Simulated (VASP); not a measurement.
# Te3O (P6_3/mcm) in VASP: single point with PBE

Aim: the single point of Te3O with PBE.

Everything below comes from runs of VASP 6.6.1. Logs are shortened: lines on timing, memory, paths and dates and some standing lists are left out, and cuts for length are marked.

## Step 1: The cell of the first run

The structure is hexagonal, space group P6_3/mcm (No. 193). The conventional cell has a = 5.766 Å, b = 5.766 Å, c = 6.073 Å, α = 90.00°, β = 90.00°, γ = 120.00°. Te (site symmetry m2m) has 2 O at 2.65 Å and 6 Te at 3.14 to 3.35 Å within 3.5 Å. Within 3.5 Å of O (site symmetry -3m) lie 6 Te at 2.65 Å and 2 O at 3.04 Å.

The cell was generated, and may not be a known phase.

## Step 2: Single point, PBE

File INCAR:

```
PREC = Accurate
ENCUT = 600
EDIFF = 1E-6
ISMEAR = 0
SIGMA = 0.2
LREAL = F
LASPH = T
NELM = 120
ALGO = Normal
ISIF = 2
LWAVE = F
LCHARG = F
GGA = PE
NBANDS = 34
GGA_COMPAT = F
```

File KPOINTS:

```
regular mesh
0
Gamma
  3 3 3
```

File POSCAR:

```
Te3O
1.0
    5.7663006331     -0.0000000026      0.0000000000
   -2.8831503143      4.9937628354      0.0000000000
    0.0000000000      0.0000000000      6.0734079942
Te O
6 2
Direct
    0.3764938408      0.3764938408      0.2500000000
    0.6235061592      0.6235061592      0.7500000000
    0.6235061592      0.0000000000      0.2500000000
    0.0000000000      0.6235061592      0.2500000000
    0.3764938408      0.0000000000      0.7500000000
    0.0000000000      0.3764938408      0.7500000000
    0.0000000000      0.0000000000      0.0000000000
    0.0000000000      0.0000000000      0.5000000000
```

Potentials or basis: VASP PAW PBE potentials, release 64 (Te, O).

On the command line:

```sh
$ cat potpaw_PBE.64/Te/POTCAR potpaw_PBE.64/O/POTCAR > POTCAR
$ mpirun -np 1 vasp_std > vasp.out
```

OUTCAR:

```text
PREC = Accurate
   ENCUT = 600
   EDIFF = 1E-6
   ISMEAR = 0
   LREAL = F
   LASPH = T
   NELM = 120
   ISIF = 2
   GGA = PE

 ion  position               nearest neighbor table
   1  0.376  0.376  0.250-   7 2.65   8 2.65   3 3.14   3 3.14   4 3.14   4 3.14   2 3.35   2 3.35

   2  0.624  0.624  0.750-   7 2.65   8 2.65   5 3.14   5 3.14   6 3.14   6 3.14   1 3.35   1 3.35

   3  0.624  0.000  0.250-   7 2.65   8 2.65   4 3.14   1 3.14   4 3.14   1 3.14   5 3.35   5 3.35

   4  0.000  0.624  0.250-   7 2.65   8 2.65   3 3.14   3 3.14   1 3.14   1 3.14   6 3.35   6 3.35

   5  0.376  0.000  0.750-   7 2.65   8 2.65   6 3.14   2 3.14   6 3.14   2 3.14   3 3.35   3 3.35

   6  0.000  0.376  0.750-   7 2.65   8 2.65   5 3.14   5 3.14   2 3.14   2 3.14   4 3.35   4 3.35

   7  0.000  0.000  0.000-   1 2.65   2 2.65   4 2.65   6 2.65   5 2.65   3 2.65
   8  0.000  0.000  0.500-   1 2.65   2 2.65   4 2.65   6 2.65   5 2.65   3 2.65

  LATTYP: Found a hexagonal cell.
 ALAT       =     5.7663006331
 C/A-ratio  =     1.0532589923

  Lattice vectors:

 A1 = (   5.7663006331,  -0.0000000026,   0.0000000000)
 A2 = (  -2.8831503143,   4.9937628354,   0.0000000000)
 A3 = (   0.0000000000,   0.0000000000,   6.0734079942)

Analysis of symmetry for initial positions (statically):
=====================================================================
 Subroutine PRICEL returns:
 Original cell was already a primitive cell.

 Routine SETGRP: Setting up the symmetry group for a
 hexagonal supercell.

 Subroutine GETGRP returns: Found 24 space group operations
 (whereof 12 operations were pure point group operations)
 out of a pool of 24 trial point group operations.

The static configuration has the point symmetry D_3d.
 The point group associated with its full space group is D_6h.

Analysis of symmetry for dynamics (positions and initial velocities):
=====================================================================
 Subroutine PRICEL returns:
 Original cell was already a primitive cell.

 Routine SETGRP: Setting up the symmetry group for a
 hexagonal supercell.

 Subroutine GETGRP returns: Found 24 space group operations
 (whereof 12 operations were pure point group operations)
 out of a pool of 24 trial point group operations.

The dynamic configuration has the point symmetry D_3d.
 The point group associated with its full space group is D_6h.

 Subroutine INISYM returns: Found 24 space group operations
 (whereof 12 operations are pure point group operations),
 and found     1 'primitive' translations

----------------------------------------------------------------------------------------

                                     Primitive cell

  volume of cell :     174.8870

  direct lattice vectors                    reciprocal lattice vectors
     5.766300633 -0.000000003  0.000000000     0.173421412  0.100124899  0.000000000
    -2.883150314  4.993762835  0.000000000     0.000000000  0.200249798  0.000000000
     0.000000000  0.000000000  6.073407994     0.000000000  0.000000000  0.164652202

  length of vectors
     5.766300633  5.766300633  6.073407994     0.200249798  0.200249798  0.164652202

  position of ions in fractional coordinates (direct lattice)
     0.376493841  0.376493841  0.250000000
     0.623506159  0.623506159  0.750000000
     0.623506159  1.000000000  0.250000000
     0.000000000  0.623506159  0.250000000
     0.376493841  1.000000000  0.750000000
     0.000000000  0.376493841  0.750000000
     0.000000000  0.000000000  0.000000000
     0.000000000  0.000000000  0.500000000

  ion indices of the primitive-cell ions
   primitive index   ion index
                 1           1
                 2           2
                 3           3
                 4           4
                 5           5
                 6           6
                 7           7
                 8           8

----------------------------------------------------------------------------------------

 KPOINTS: regular mesh

Automatic generation of k-mesh.
 Grid dimensions read from file:
 generate k-points for:    3    3    3

 Generating k-lattice:

  Cartesian coordinates                     Fractional coordinates (reciprocal lattice)
     0.057807137  0.033374966  0.000000000     0.333333333  0.000000000  0.000000000
     0.000000000  0.066749933  0.000000000     0.000000000  0.333333333  0.000000000
     0.000000000  0.000000000  0.054884067     0.000000000  0.000000000  0.333333333

  Length of vectors
     0.066749933  0.066749933  0.054884067

  Shift w.r.t. Gamma in fractional coordinates (k-lattice)
     0.000000000  0.000000000  0.000000000

 Subroutine IBZKPT returns following result:
 ===========================================

 Found      6 irreducible k-points:

 Following reciprocal coordinates:
            Coordinates               Weight
  0.000000  0.000000  0.000000      1.000000
  0.333333  0.000000  0.000000      6.000000
  0.333333  0.333333  0.000000      2.000000
  0.000000  0.000000  0.333333      2.000000
  0.333333  0.000000  0.333333     12.000000
  0.333333  0.333333  0.333333      4.000000
   k-points           NKPTS =      6   k-points in BZ     NKDIM =      6   number of bands    NBANDS=     34
   number of dos      NEDOS =    301   number of ions     NIONS =      8
   total plane-waves  NPLWV = 115200
   dimension x,y,z NGX =    48 NGY =   48 NGZ =   50
   dimension x,y,z NGXF=    96 NGYF=   96 NGZF=  100
   ions per type =               6   2
   NGX,Y,Z   is equivalent  to a cutoff of  13.84, 13.84, 13.69 a.u.
   NGXF,Y,Z  is equivalent  to a cutoff of  27.68, 27.68, 27.37 a.u.
 SYSTEM =  unknown system
   PREC   = accura    normal or accurate (medium, high low for compatibility)
   ISTART =      0    job   : 0-new  1-cont  2-samecut
   ICHARG =      2    charge: 1-file 2-atom 10-const
   ISPIN  =      1    spin polarized calculation?
   LNONCOLLINEAR =      F non collinear calculations
   LSORBIT =      F    spin-orbit coupling
   LASPH  =      T    aspherical Exc in radial PAW
   ENCUT  =  600.0 eV  44.10 Ry    6.64 a.u.  11.52 11.52 12.13*2*pi/ulx,y,z
   NELM   =    120;   NELMIN=  2; NELMDL= -5     # of ELM steps
   EDIFF  = 0.1E-05   stopping-criterion for ELM
   LREAL  =      F    real-space projection
   EDIFFG = 0.1E-04   stopping-criterion for IOM
   NSW    =      0    number of steps for IOM
   IBRION =     -1    ionic relax: 0-MD 1-quasi-New 2-CG
   NFREE  =      0    steps in history (QN), initial steepest desc. (CG)
   ISIF   =      2    stress and relaxation
   ISYM   =      2    0-nonsym 1-usesym 2-fastsym
   POTIM  = 0.5000    time-step for ionic-motion
   TEBEG  =    0.0;   TEEND  =   0.0 temperature during run
   PSTRESS=    0.0 pullay stress
   NELECT =      48.0000    total number of electrons
   NUPDOWN=      -1.0000    fix difference up-down
   EMIN   =  10.00;   EMAX   =-10.00  energy-range for DOS
   EFERMI =   0.00;   METHOD = LEGACY
   ISMEAR =     0;   SIGMA  =   0.20  broadening in eV -4-tet -1-fermi 0-gaus
   EFERMI_NEDOS =   21; number of points for ismear=-14 and -15
   IALGO  =     38    algorithm
   IMIX   =      4    mixing-type and parameters
     AMIX     =   0.40;   BMIX     =  1.00
     AMIX_MAG =   1.60;   BMIX_MAG =  1.00
  volume/ion in A,a.u.               =      21.86       147.52
  Fermi-wavevector in a.u.,A,eV,Ry     =   1.063905  2.010488 15.400340  1.131893
  Thomas-Fermi vector in A             =   2.199405
   LORBIT       =      0    0 simple, 1 ext, 2 COOP (PROOUT), +10 PAW based schemes
   GGA     = PE    functional components
   LHFCALC =     F    Hartree Fock is set to
   AEXX    =    0.0000 exact exchange contribution
   IVDW    =     0    specifies the selected vdW correction
   LEPSILON=     F    determine dielectric tensor
   LRPA    =     F    only Hartree local field effects (RPA)
 non-spin polarized calculation
 Gauss-broadening in eV      SIGMA  =   0.20
  energy-cutoff  :      600.00
  volume of cell :      174.89
 maximum number of plane-waves:      5850
 NGX is ok and might be reduce to    48
   NGX = 23   NGY = 23   NGZ = 25

 number of electron      47.9999997 magnetization

 Free energy of the ion-electron system (eV)
  ---------------------------------------------------
  ext. energy  EPLUGINS =         0.00000000
  ---------------------------------------------------
  free energy    TOTEN  =       -27.41422198 eV

  energy without entropy =      -27.33799807  energy(sigma->0) =      -27.37611002

 E-fermi :   8.3727     XC(G=0): -10.4931

 val. band max:        8.3184782856   @ k =   0.3333   0.3333   0.0000
 cond. band min:       8.4211235676   @ k =   0.3333   0.0000   0.3333
 fundamental gap:      0.1026452819
 Fermi energy:         8.3727236017

 k-point     1 :       0.0000    0.0000    0.0000
  band No.  band energies     occupation
      1      -9.5369      2.00000
      2      -8.8611      2.00000
      3      -5.3251      2.00000
      4      -4.1069      2.00000
      5      -2.2716      2.00000
      6      -2.2716      2.00000
[... 26 lines left out ...]
     33      12.0165      0.00000
     34      15.1529      0.00000

 k-point     2 :       0.3333    0.0000    0.0000
  band No.  band energies     occupation
      1      -9.4683      2.00000
      2      -8.8538      2.00000
      3      -5.1732      2.00000
      4      -3.5728      2.00000
      5      -3.4884      2.00000
      6      -2.8071      2.00000
[... 26 lines left out ...]
     33      12.7112      0.00000
     34      14.7349      0.00000

 k-point     3 :       0.3333    0.3333    0.0000
  band No.  band energies     occupation
      1      -9.4337      2.00000
      2      -8.8501      2.00000
      3      -4.6236      2.00000
      4      -4.6236      2.00000
      5      -2.7739      2.00000
      6      -2.7739      2.00000
[... 26 lines left out ...]
     33      13.9783      0.00000
     34      13.9783      0.00000

 k-point     4 :       0.0000    0.0000    0.3333
  band No.  band energies     occupation
      1      -9.3811      2.00000
      2      -9.0444      2.00000
      3      -5.0805      2.00000
      4      -4.4870      2.00000
      5      -2.0951      2.00000
      6      -2.0951      2.00000
[... 26 lines left out ...]
     33      12.3634      0.00000
     34      15.0699      0.00000

 k-point     5 :       0.3333    0.0000    0.3333
  band No.  band energies     occupation
      1      -9.3266      2.00000
      2      -9.0205      2.00000
      3      -4.8598      2.00000
      4      -4.0835      2.00000
      5      -3.2189      2.00000
      6      -2.6554      2.00000
[... 26 lines left out ...]
     33      13.4380      0.00000
     34      14.6393      0.00000

 k-point     6 :       0.3333    0.3333    0.3333
  band No.  band energies     occupation
      1      -9.2994      2.00000
      2      -9.0087      2.00000
      3      -4.2777      2.00000
      4      -4.2777      2.00000
      5      -3.3961      2.00000
      6      -3.3961      2.00000
[... 26 lines left out ...]
     33      13.8122      0.00000
     34      13.8122      0.00000

------------------------ aborting loop because EDIFF is reached ----------------------------------------

  FORCE on cell =-STRESS in cart. coord.  units (eV):
  Direction    XX          YY          ZZ          XY          YZ          ZX
  --------------------------------------------------------------------------------------
  -------------------------------------------------------------------------------------
  Total       -0.6947574     -0.6947574     -0.1281301      0.0000000      0.0000000     -0.0000000
  in kB       -6.3648200     -6.3648200     -1.1738270      0.0000000      0.0000000     -0.0000000
  external PRESSURE =      -4.6344890 kB  Pullay stress =       0.0000000 kB

 VOLUME and BASIS-vectors are now :
 -----------------------------------------------------------------------------
  energy-cutoff  :      600.00
  volume of cell :      174.89
      direct lattice vectors                 reciprocal lattice vectors
     5.766300633 -0.000000003  0.000000000     0.173421412  0.100124899  0.000000000
    -2.883150314  4.993762835  0.000000000     0.000000000  0.200249798  0.000000000
     0.000000000  0.000000000  6.073407994     0.000000000  0.000000000  0.164652202

 POSITION                                       TOTAL-FORCE (eV/Angst)
 -----------------------------------------------------------------------------------
      1.08549      1.88012      1.51835        -0.006660     -0.011535     -0.000000
      1.79766      3.11364      4.55506         0.006660      0.011535      0.000000
      3.59532     -0.00000      1.51835         0.013320     -0.000000     -0.000000
     -1.79766      3.11364      1.51835        -0.006660      0.011535      0.000000
      2.17098     -0.00000      4.55506        -0.013320      0.000000     -0.000000
     -1.08549      1.88012      4.55506         0.006660     -0.011535      0.000000
      0.00000      0.00000      0.00000        -0.000000     -0.000000      0.000000
      0.00000      0.00000      3.03670        -0.000000     -0.000000      0.000000
 -----------------------------------------------------------------------------------
    total drift:                                0.000000     -0.000000      0.000000

  FREE ENERGIE OF THE ION-ELECTRON SYSTEM (eV)
  ---------------------------------------------------
  free  energy   TOTEN  =       -27.4142219827 eV

  energy  without entropy=      -27.3379980650  energy(sigma->0) =      -27.37611002
```

Run time: 56 s. Hardware: 1 thread of Intel Xeon 8481C, shared host; peak memory 0.33 GiB.

Results:

```
Free energy            : -27.4142 eV
Pressure               : -0.5 GPa
Largest force          : 0.013 eV/Å
Band gap on the k mesh : zero (bands 24 and 25 overlap by 0.73 eV)
```

Forces in eV/Å, atoms in the order of the input:
```
Te  -0.007 -0.012  0.000
Te   0.007  0.012  0.000
Te   0.013  0.000  0.000
Te  -0.007  0.012  0.000
Te  -0.013  0.000  0.000
Te   0.007 -0.012  0.000
O    0.000  0.000  0.000
O    0.000  0.000  0.000
```

Caveat: the k points lie up to 0.42 Å⁻¹ apart, too coarse for converged energies and pressures of a metal; spin-orbit coupling is left out, which moves the levels of the heavy elements.

The gap in the log of VASP goes by the Fermi energy; the results here count the filled bands.